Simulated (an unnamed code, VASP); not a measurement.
**TiO2: VASP beside the unnamed code**

```
CELL_PARAMETERS angstrom
2.98959 0.00000 0.00000
0.00000 5.17812 0.00000
0.00000 0.00000 5.41208
ATOMIC_POSITIONS crystal
Ti 0.50000 0.50000 0.00000
Ti 0.00000 0.00000 0.00000
O 0.00000 0.33333 0.17826
O 0.50000 0.83333 0.17826
O 0.50000 0.16667 0.82174
O 0.00000 0.66667 0.82174
```

Alike in both runs: functional PBE; k mesh 12 × 6 × 6; occupations gaussian, width 0.1 eV; no spin polarisation.

The unnamed code relaxed the structure, and its values are those at the end. VASP's run is a single point on that final structure, the one shown.

|  | VASP | unnamed code |
| --- | --- | --- |
| version | VASP 6.6.1 | unnamed code |
| potentials or method | VASP PAW PBE potentials, release 64 (Ti_sv, O) | scalar-relativistic, plane waves, PAW |
| plane-wave cutoff (eV) | 520 | 420 |
| valence electrons in the cell | 48 | 48 |

|  | VASP | unnamed code | unnamed code less VASP |
| --- | --- | --- | --- |
| gap on the k mesh at the Fermi level (eV) | 2.62 | 2.64 | +0.025 |
| least direct gap on the mesh (eV) | 2.85 | 2.88 | +0.028 |
| pressure (GPa) | 0.6 | 0.0 | -0.59 |
| rms of the force components (eV/Å) | 0.028 | 0.000 | -0.0281 |

Cost of the runs:

|  | VASP | unnamed code |
| --- | --- | --- |
| wall time | not given | 36 s |
| run on | 1 core | 1 thread |
| processor | Intel Xeon Platinum 8559C (Emerald Rapids) | Intel Xeon Platinum 8488C (Sapphire Rapids) |
| launch command | `mpirun -np 1 vasp_std > vasp.out` | `dft run input.yaml --threads 1 --pin off --max-ram 2560MiB --backend cpu --events-out ev --progress --plain --runs-dir out` |

Each run was timed once on a host shared with other jobs, which can slow it. The unnamed code's time covers its whole relaxation, of 2 steps. The unnamed code was a development build. These times show the scale of the cost.
